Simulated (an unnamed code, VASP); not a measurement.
One calculation of PbSeS, two programs

File POSCAR:

```
PbSeS
1.0
    3.8939893738      0.0000000000      0.0000000000
   -1.9469946869      3.3722937198      0.0000000000
    0.0000000000      0.0000000000     30.1315814032
Pb S Se
1 1 1
Direct
    0.0000000000      0.0000000000      0.3004200915
    0.3333333333      0.6666666667      0.3505144933
    0.6666666667      0.3333333333      0.2451352112
```

File INCAR.step1:

```
SYSTEM = PbSeS
PREC     = Accurate       ! precision mode
ENCUT    = 520            ! plane-wave cutoff, eV
ISMEAR   = 0              ! smearing method
SIGMA    = 0.01           ! smearing width, eV
LREAL    = .False.        ! projectors in reciprocal space
LASPH    = .True.         ! aspherical terms in the spheres
NELM     = 100            ! most SCF steps
LDIPOL   = .True.       
IDIPOL   = 3            
DIPOL    = 0.5 0.5 0.299
NBANDS   = 20             ! bands
GGA      = PE             ! functional
ALGO     = Normal         ! electronic algorithm
EDIFF    = 1E-4           ! SCF threshold, eV
LWAVE    = .True.         ! write WAVECAR
LCHARG   = .False.        ! write CHGCAR
```

The input INCAR.step2:

```
SYSTEM = PbSeS
PREC     = Accurate       ! precision mode
ENCUT    = 520            ! plane-wave cutoff, eV
EDIFF    = 1E-7           ! SCF threshold, eV
ISMEAR   = 0              ! smearing method
SIGMA    = 0.01           ! smearing width, eV
LREAL    = .False.        ! projectors in reciprocal space
LASPH    = .True.         ! aspherical terms in the spheres
NELM     = 100            ! most SCF steps
ALGO     = Normal         ! electronic algorithm
ISIF     = 2              ! what is computed and relaxed
LWAVE    = .False.        ! write WAVECAR
LCHARG   = .True.         ! write CHGCAR
LDIPOL   = .True.       
IDIPOL   = 3            
DIPOL    = 0.5 0.5 0.299
METAGGA  = R2SCAN         ! meta-GGA
LMIXTAU  = .True.       
LELF     = .True.         ! ELF
LVHAR    = .True.       
LVACPOTAV= .True.       
NBANDS   = 20             ! bands
ISTART   = 1
```

The input KPOINTS:

```
regular mesh
0
Gamma
  12 12 1
  0 0 0
```

Input for the unnamed code:

```yaml
crystal:
  lattice:
    - [3.8939893738, 0.0, 0.0]
    - [-1.9469946869, 3.3722937198, 0.0]
    - [0.0, 0.0, 30.1315814032]
  atoms:
    - { symbol: Pb, position: [0.0, 0.0, 0.3004200915] }
    - { symbol: S, position: [0.3333333333, 0.6666666667, 0.3505144933] }
    - { symbol: Se, position: [0.6666666667, 0.3333333333, 0.2451352112] }
  periodic: [true, true, false]
kpoints:
  mp_grid: { grid: [12, 12, 1] }
  band_path:
    path:
      - [0.0, 0.0, 0.0]
      - [0.5, 0.0, 0.0]
      - [0.3333333333, 0.3333333333, 0.0]
      - [0.0, 0.5, 0.0]
    npoints: 1
hamiltonian:
  xc: r2scan
scf:
  occupations: { method: fixed }
  n_extra_bands: 4
output:
  forces: true
  stress: true
  eigenvalues: true
  write_density: true
  write_potential: true
  elf: true
  volumetric_format: npy
```

Alike in both runs: task single point; functional r2SCAN; k mesh 12 × 12 × 1; no spin polarisation.

|  | VASP | unnamed code |
| --- | --- | --- |
| version | VASP 6.6.1 | unnamed code |
| potentials or method | VASP PAW PBE potentials, release 64 (Pb_d, S, Se) | plane waves, PAW |
| plane-wave cutoff (eV) | 520 | 500 |
| occupations | gaussian, width 0.01 eV | fixed |
| valence electrons in the cell | 26 | 36 |

VASP gave:

- gap on the k mesh at the Fermi level (eV): 0.45
- rms of the force components (eV/Å): 0.006

Q: Which values does the unnamed code return?

A: gap on the k mesh at the Fermi level (eV): 0.46; rms of the force components (eV/Å): 0.000.

VASP's potentials were made for PBE, not for r2SCAN. Atom by atom the forces differ by 0.006 eV/Å (rms over components). VASP's potentials hold 26 valence electrons a cell and the unnamed code's 36, so a difference there can come from the potentials and not from the codes. The unnamed code's warnings: metallic iterate, xc potential rough in thin density.

Neither program's run includes spin-orbit coupling.

Run times:

- unnamed code: 9 s of wall time on 4 threads of an Intel Xeon 6975P-C (Granite Rapids), started by `dft run input.yaml --threads 4 --pin off --max-ram 5529MiB --backend cpu --events-out ev --progress --plain --runs-dir out`.

Each time is that of a single run on a host shared with other jobs, which can slow it. A run may also have computed things that aren't shown. The unnamed code was a development build.
